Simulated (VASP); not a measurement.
Si: single point with HSE06

Crystal: Si.

```
CELL_PARAMETERS angstrom
0.04210 2.74876 2.74876
2.74876 0.04210 2.74876
2.74876 2.74876 0.04210
ATOMIC_POSITIONS crystal
Si 0.00096 0.00096 0.00096
Si 0.24904 0.24904 0.24904
```

```json
{
  "Program": "VASP 6.6.1",
  "Task": "single point",
  "Functional": "HSE06",
  "Potentials or basis": "VASP PAW PBE potentials, release 64 (Si)",
  "Cutoff": "520 eV",
  "k mesh": "8 × 8 × 8",
  "Occupations": "gaussian, width 0.01 eV",
  "Spin": "no spin polarisation",
  "Dipole correction": "no",
  "Grid for exact exchange (PRECFOCK)": "Normal",
  "Further INCAR settings": "ALGO = Normal; EDIFF = 1e-07; NBANDS = 11",
  "Share of exact exchange": "0.25",
  "Screening parameter": "0.2079 1/Å"
}
```

The pressure is -1.2 GPa, the largest force is 0.015 eV/Å and the band gap on the k mesh is 1.12 eV (least direct gap 2.98 eV).

Forces on the atoms (eV/Å):
```
Si  -0.009 -0.009 -0.009
Si   0.009  0.009  0.009
```

Stress tensor (GPa, compression positive):
```
-1.16 -1.24 -1.24
-1.24 -1.16 -1.24
-1.24 -1.24 -1.16
```

Levels at points of the mesh, in eV from the valence-band top:
| k point | band 1 | band 2 | band 3 | band 4 | band 5 | band 6 | band 7 | band 8 |
| --- | --- | --- | --- | --- | --- | --- | --- | --- |
| (0.00, 0.00, 0.00) | -13.27 | -0.22 | 0.00 | 0.00 | 2.98 | 3.33 | 3.33 | 4.15 |
| (0.50, 0.00, 0.00) | -10.67 | -7.71 | -1.46 | -1.37 | 2.02 | 3.96 | 4.10 | 8.46 |
| (0.50, 0.50, 0.00) | -8.73 | -8.67 | -3.27 | -3.07 | 1.12 | 1.35 | 11.21 | 11.30 |
| (0.50, 0.50, 0.50) | -10.84 | -7.76 | -1.24 | -1.24 | 2.36 | 4.17 | 4.17 | 8.69 |

It took 48 min on 2 MPI ranks on Intel(R) Xeon(R) Platinum 8259CL CPU @ 2.50GHz (Skylake/Cascade Lake) (shared host), peak memory 0.3 GiB a rank.

Caveat: the PAW data sets were made with another functional, which shifts forces and pressure a little. A k mesh can miss the band edges.
